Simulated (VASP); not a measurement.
# Mn (P6/mmm) in VASP: single point with PBE

Aim: the single point of Mn with PBE.

Everything below comes from runs of VASP 6.6.1. Logs are shortened: lines on timing, memory, paths and dates and some standing lists are left out, and cuts for length are marked.

## (1) The cell of the first run

It takes space group P6/mmm (No. 191, hexagonal). Conventional cell: a = 2.969 Å, b = 2.969 Å, c = 1.822 Å, α = 90.00°, β = 90.00°, γ = 120.00°. Mn (site symmetry 6/mmm) has 14 Mn at 1.82 to 1.94 Å within 2.4 Å. Within 2.3 Å of Mn (site symmetry -6m2) lie 11 Mn at 1.71 to 1.94 Å.

This isn't the form of Mn at room conditions, which is a 58-atom cubic cell.

## (2) Single point, PBE, collinear spin, ferromagnetic start (4.63 Å³/atom)

POSCAR

```
Mn
1.0
    2.9685498948      0.0000000000      0.0000000000
   -1.4842749474      2.5708396213      0.0000000000
    0.0000000000      0.0000000000      1.8218278353
Mn
3
Direct
    0.0000000000      0.0000000000      0.0000000000
    0.3333333333      0.6666666667      0.5000000000
    0.6666666667      0.3333333333      0.5000000000
```

INCAR.step1

```
PREC     = Accurate       # precision mode
ENCUT    = 510            # plane-wave cutoff, eV
EDIFF    = 1E-6           # SCF threshold, eV
ISMEAR   = -1             # smearing method
SIGMA    = 0.05           # smearing width, eV
LREAL    = False          # projectors in reciprocal space
LASPH    = True           # aspherical terms in the spheres
NELM     = 200            # most SCF steps
ALGO     = Normal         # electronic algorithm
ISIF     = 2              # what is computed and relaxed
LWAVE    = False          # write WAVECAR
LCHARG   = True           # write CHGCAR
ISPIN    = 2              # spin polarisation
MAGMOM   = 3 3 3          # initial moments
LMAXMIX  = 4              # l up to which the mixer works
GGA      = PE             # functional
NBANDS   = 34             # bands
GGA_COMPAT= False        
NEDOS    = 2001           # points of the DOS
LORBIT   = 11             # projections on sites
```

KPOINTS.step1

```
Automatic mesh
0
Gamma
  9 9 12
```

INCAR.step2

```
PREC     = Accurate       # precision mode
ENCUT    = 510            # plane-wave cutoff, eV
EDIFF    = 1E-6           # SCF threshold, eV
ISMEAR   = -5             # smearing method
SIGMA    = 0.05           # smearing width, eV
LREAL    = False          # projectors in reciprocal space
LASPH    = True           # aspherical terms in the spheres
NELM     = 200            # most SCF steps
ALGO     = Normal         # electronic algorithm
ISIF     = 2              # what is computed and relaxed
LWAVE    = False          # write WAVECAR
LCHARG   = False          # write CHGCAR
ISPIN    = 2              # spin polarisation
MAGMOM   = 3 3 3          # initial moments
LORBIT   = 11             # projections on sites
LMAXMIX  = 4              # l up to which the mixer works
GGA      = PE             # functional
NBANDS   = 34             # bands
NEDOS    = 1001           # points of the DOS
ICHARG   = 11             # starting density
GGA_COMPAT= False
```

KPOINTS.step2

```
Automatic mesh
0
Gamma
  14 14 18
```

Potentials or basis: VASP PAW PBE potentials, release 64 (Mn_sv).

The run is started by

```
$ cat potpaw_PBE.64/Mn_sv/POTCAR > POTCAR
$ cp INCAR.step1 INCAR
$ cp KPOINTS.step1 KPOINTS
$ mpirun -np 1 vasp_std > vasp.out
$ cp INCAR.step2 INCAR
$ cp KPOINTS.step2 KPOINTS
$ mpirun -np 1 vasp_std > vasp.out
```

OUTCAR:

```text
PREC = Accurate
   ENCUT = 510
   EDIFF = 1E-6
   ISMEAR = -5
   LREAL = False
   LASPH = True
   NELM = 200
   ISIF = 2
   ISPIN = 2
   LORBIT = 11
   GGA = PE
   ICHARG = 11

 ion  position               nearest neighbor table
   1  0.000  0.000  0.000-   2 1.94   3 1.94   2 1.94   3 1.94   3 1.94   3 1.94   2 1.94   2 1.94
                             3 1.94   3 1.94   2 1.94   2 1.94
   2  0.333  0.667  0.500-   3 1.71   3 1.71   3 1.71   1 1.94   1 1.94   1 1.94   1 1.94   1 1.94
                             1 1.94   3 2.50   3 2.50   3 2.50   3 2.50   3 2.50   3 2.50
   3  0.667  0.333  0.500-   2 1.71   2 1.71   2 1.71   1 1.94   1 1.94   1 1.94   1 1.94   1 1.94
                             1 1.94   2 2.50   2 2.50   2 2.50   2 2.50   2 2.50   2 2.50

  LATTYP: Found a hexagonal cell.
 ALAT       =     2.9685498948
 C/A-ratio  =     0.6137096899

  Lattice vectors:

 A1 = (   2.9685498948,   0.0000000000,   0.0000000000)
 A2 = (  -1.4842749474,   2.5708396213,   0.0000000000)
 A3 = (   0.0000000000,   0.0000000000,   1.8218278353)

Analysis of symmetry for initial positions (statically):
=====================================================================
 Subroutine PRICEL returns:
 Original cell was already a primitive cell.

 Routine SETGRP: Setting up the symmetry group for a
 hexagonal supercell.

 Subroutine GETGRP returns: Found 24 space group operations
 (whereof 24 operations were pure point group operations)
 out of a pool of 24 trial point group operations.

The static configuration has the point symmetry D_6h.

Analysis of symmetry for dynamics (positions and initial velocities):
=====================================================================
 Subroutine PRICEL returns:
 Original cell was already a primitive cell.

 Routine SETGRP: Setting up the symmetry group for a
 hexagonal supercell.

 Subroutine GETGRP returns: Found 24 space group operations
 (whereof 24 operations were pure point group operations)
 out of a pool of 24 trial point group operations.

The dynamic configuration has the point symmetry D_6h.

Analysis of structural, dynamic, and magnetic symmetry:
=====================================================================
 Subroutine PRICEL returns:
 Original cell was already a primitive cell.

 Routine SETGRP: Setting up the symmetry group for a
 hexagonal supercell.

 Subroutine GETGRP returns: Found 24 space group operations
 (whereof 24 operations were pure point group operations)
 out of a pool of 24 trial point group operations.

The overall configuration has the point symmetry D_6h.

 Subroutine INISYM returns: Found 24 space group operations
 (whereof 24 operations are pure point group operations),
 and found     1 'primitive' translations

----------------------------------------------------------------------------------------

                                     Primitive cell

  volume of cell :      13.9036

  direct lattice vectors                    reciprocal lattice vectors
     2.968549895  0.000000000  0.000000000     0.336864811  0.194488989  0.000000000
    -1.484274947  2.570839621  0.000000000     0.000000000  0.388977979  0.000000000
     0.000000000  0.000000000  1.821827835     0.000000000  0.000000000  0.548899287

  length of vectors
     2.968549895  2.968549895  1.821827835     0.388977979  0.388977979  0.548899287

  position of ions in fractional coordinates (direct lattice)
     0.000000000  0.000000000  0.000000000
     0.333333333  0.666666667  0.500000000
     0.666666667  0.333333333  0.500000000

  ion indices of the primitive-cell ions
   primitive index   ion index
                 1           1
                 2           2
                 3           3

----------------------------------------------------------------------------------------

 KPOINTS: Automatic mesh

Automatic generation of k-mesh.
 Grid dimensions read from file:
 generate k-points for:   14   14   18

 Generating k-lattice:

  Cartesian coordinates                     Fractional coordinates (reciprocal lattice)
     0.024061772  0.013892071  0.000000000     0.071428571  0.000000000  0.000000000
     0.000000000  0.027784141  0.000000000     0.000000000  0.071428571  0.000000000
     0.000000000  0.000000000  0.030494405     0.000000000  0.000000000  0.055555556

  Length of vectors
     0.027784141  0.027784141  0.030494405

  Shift w.r.t. Gamma in fractional coordinates (k-lattice)
     0.000000000  0.000000000  0.000000000

 TETIRR: Found   3654 inequivalent tetrahedra from    21168

 Subroutine IBZKPT returns following result:
 ===========================================

 Found    240 irreducible k-points:

 Following reciprocal coordinates:
            Coordinates               Weight
  0.000000  0.000000  0.000000      1.000000
  0.071429 -0.000000  0.000000      6.000000
  0.142857 -0.000000  0.000000      6.000000
  0.214286 -0.000000  0.000000      6.000000
  0.285714 -0.000000  0.000000      6.000000
  0.357143 -0.000000  0.000000      6.000000
[... 16 lines left out ...]
  0.285714  0.285714  0.000000      6.000000
  0.357143  0.285714  0.000000      6.000000
 [... further k-points ...]
   k-points           NKPTS =    240   k-points in BZ     NKDIM =    240   number of bands    NBANDS=     34
   number of dos      NEDOS =   1001   number of ions     NIONS =      3
   total plane-waves  NPLWV =   8064
   dimension x,y,z NGX =    24 NGY =   24 NGZ =   14
   dimension x,y,z NGXF=    48 NGYF=   48 NGZF=   28
   ions per type =               3
   NGX,Y,Z   is equivalent  to a cutoff of  13.44, 13.44, 12.78 a.u.
   NGXF,Y,Z  is equivalent  to a cutoff of  26.88, 26.88, 25.55 a.u.
 SYSTEM =  unknown system
   PREC   = accura    normal or accurate (medium, high low for compatibility)
   ISTART =      0    job   : 0-new  1-cont  2-samecut
   ICHARG =     11    charge: 1-file 2-atom 10-const
   ISPIN  =      2    spin polarized calculation?
   LNONCOLLINEAR =      F non collinear calculations
   LSORBIT =      F    spin-orbit coupling
   LASPH  =      T    aspherical Exc in radial PAW
   ENCUT  =  510.0 eV  37.48 Ry    6.12 a.u.   5.47  5.47  3.35*2*pi/ulx,y,z
   NELM   =    200;   NELMIN=  2; NELMDL=  0     # of ELM steps
   EDIFF  = 0.1E-05   stopping-criterion for ELM
   LREAL  =      F    real-space projection
   EDIFFG = 0.1E-04   stopping-criterion for IOM
   NSW    =      0    number of steps for IOM
   IBRION =     -1    ionic relax: 0-MD 1-quasi-New 2-CG
   NFREE  =      0    steps in history (QN), initial steepest desc. (CG)
   ISIF   =      2    stress and relaxation
   ISYM   =      2    0-nonsym 1-usesym 2-fastsym
   POTIM  = 0.5000    time-step for ionic-motion
   TEBEG  =    0.0;   TEEND  =   0.0 temperature during run
   PSTRESS=    0.0 pullay stress
   NELECT =      45.0000    total number of electrons
   NUPDOWN=      -1.0000    fix difference up-down
   EMIN   =  10.00;   EMAX   =-10.00  energy-range for DOS
   EFERMI =   0.00;   METHOD = LEGACY
   ISMEAR =    -5;   SIGMA  =   0.05  broadening in eV -4-tet -1-fermi 0-gaus
   EFERMI_NEDOS =   21; number of points for ismear=-14 and -15
   IALGO  =     38    algorithm
   IMIX   =      4    mixing-type and parameters
     AMIX     =   0.40;   BMIX     =  1.00
     AMIX_MAG =   1.60;   BMIX_MAG =  1.00
  volume/ion in A,a.u.               =       4.63        31.28
  Fermi-wavevector in a.u.,A,eV,Ry     =   2.421606  4.576171 79.786939  5.864175
  Thomas-Fermi vector in A             =   3.318223
   LORBIT       =     11    0 simple, 1 ext, 2 COOP (PROOUT), +10 PAW based schemes
   GGA     = PE    functional components
   LHFCALC =     F    Hartree Fock is set to
   AEXX    =    0.0000 exact exchange contribution
   IVDW    =     0    specifies the selected vdW correction
   LEPSILON=     F    determine dielectric tensor
   LRPA    =     F    only Hartree local field effects (RPA)
 spin polarized calculation
 Fermi weights with tetrahedron method with Bloechl corrections
  energy-cutoff  :      510.00
  volume of cell :       13.90
 maximum number of plane-waves:       387
 NGX is ok and might be reduce to    24

 number of electron      44.9999972 magnetization      -0.0000098

 Free energy of the ion-electron system (eV)
  ---------------------------------------------------
  ext. energy  EPLUGINS =         0.00000000
  ---------------------------------------------------
  free energy    TOTEN  =        10.14470905 eV

  energy without entropy =       10.14470905  energy(sigma->0) =       10.14470905

 E-fermi :  35.7258     XC(G=0): -20.0741

 val. band max:       35.8779323581   @ k =   0.2857   0.2143   0.0000
 cond. band min:      35.6128758713   @ k =   0.2857   0.2857   0.4444
 fundamental gap:     -0.2650564868
 Fermi energy:        35.7258153599

 spin component 1

 k-point     1 :       0.0000    0.0000    0.0000
  band No.  band energies     occupation
      1     -48.2508      1.00000
      2     -44.4311      1.00000
      3     -44.2639      1.00000
      4     -17.6252      1.00000
      5     -17.6251      1.00000
      6     -16.0048      1.00000
[... 26 lines left out ...]
     33      61.5323      0.00000
     34      62.1434      0.00000
[... 820 lines left out ...]
      4     -18.2568      1.00000
      5     -16.8507      1.00000
      6     -16.3584      1.00000
[... 26 lines left out ...]
     33      63.4726      0.00000
     34      65.8977      0.00000

 [... further k-points ...]

 spin component 2

 k-point     1 :       0.0000    0.0000    0.0000
  band No.  band energies     occupation
      1     -48.2508      1.00000
      2     -44.4311      1.00000
      3     -44.2639      1.00000
      4     -17.6252      1.00000
      5     -17.6250      1.00000
      6     -16.0048      1.00000
[... 26 lines left out ...]
     33      61.5222      0.00000
     34      62.7732      0.00000
[... 820 lines left out ...]
      4     -18.2568      1.00000
      5     -16.8507      1.00000
      6     -16.3584      1.00000
[... 26 lines left out ...]
     33      63.4726      0.00000
     34      65.9269      0.00000

 [... further k-points ...]

------------------------ aborting loop because EDIFF is reached ----------------------------------------

  FORCE on cell =-STRESS in cart. coord.  units (eV):
  Direction    XX          YY          ZZ          XY          YZ          ZX
  --------------------------------------------------------------------------------------
  -------------------------------------------------------------------------------------
  Total      114.2586631    114.2586631    113.4584484      0.0000000     -0.0000000      0.0000000
  in kB    13166.5820476  13166.5820476  13074.3694133      0.0000000     -0.0000000      0.0000000
  external PRESSURE =   13135.8445029 kB  Pullay stress =       0.0000000 kB

 VOLUME and BASIS-vectors are now :
 -----------------------------------------------------------------------------
  energy-cutoff  :      510.00
  volume of cell :       13.90
      direct lattice vectors                 reciprocal lattice vectors
     2.968549895  0.000000000  0.000000000     0.336864811  0.194488989  0.000000000
    -1.484274947  2.570839621  0.000000000     0.000000000  0.388977979  0.000000000
     0.000000000  0.000000000  1.821827835     0.000000000  0.000000000  0.548899287

 POSITION                                       TOTAL-FORCE (eV/Angst)
 -----------------------------------------------------------------------------------
      0.00000      0.00000      0.00000         0.000000      0.000000      0.000000
     -0.00000      1.71389      0.91091        -0.000000      0.000000      0.000000
      1.48427      0.85695      0.91091         0.000000      0.000000     -0.000000
 -----------------------------------------------------------------------------------
    total drift:                               -0.000000     -0.000000      0.000000

  FREE ENERGIE OF THE ION-ELECTRON SYSTEM (eV)
  ---------------------------------------------------
  free  energy   TOTEN  =        10.1447090530 eV

  energy  without entropy=       10.1447090530  energy(sigma->0) =       10.14470905

 total charge

# of ion       s       p       d       tot
------------------------------------------
    1        2.526   6.339   6.282  15.147
    2        2.547   6.352   6.331  15.230
    3        2.547   6.352   6.331  15.230
--------------------------------------------------
tot          7.621  19.043  18.944  45.607

 magnetization (x)

# of ion       s       p       d       tot
------------------------------------------
    1       -0.000  -0.000  -0.000  -0.000
    2       -0.000  -0.000  -0.000  -0.000
    3       -0.000  -0.000  -0.000  -0.000
--------------------------------------------------
tot         -0.000  -0.000  -0.000  -0.000
```

Wall time 2.4 min (1 thread of Intel Xeon Platinum 8488C (Sapphire Rapids), shared host); peak memory 0.28 GiB.

What came out:

```
Net moment : 0.00 μB per cell
```

Caveat: atoms lie so close that the PAW spheres overlap strongly, which falsifies energies and pressures; the moments typed at the start vanished in this run.
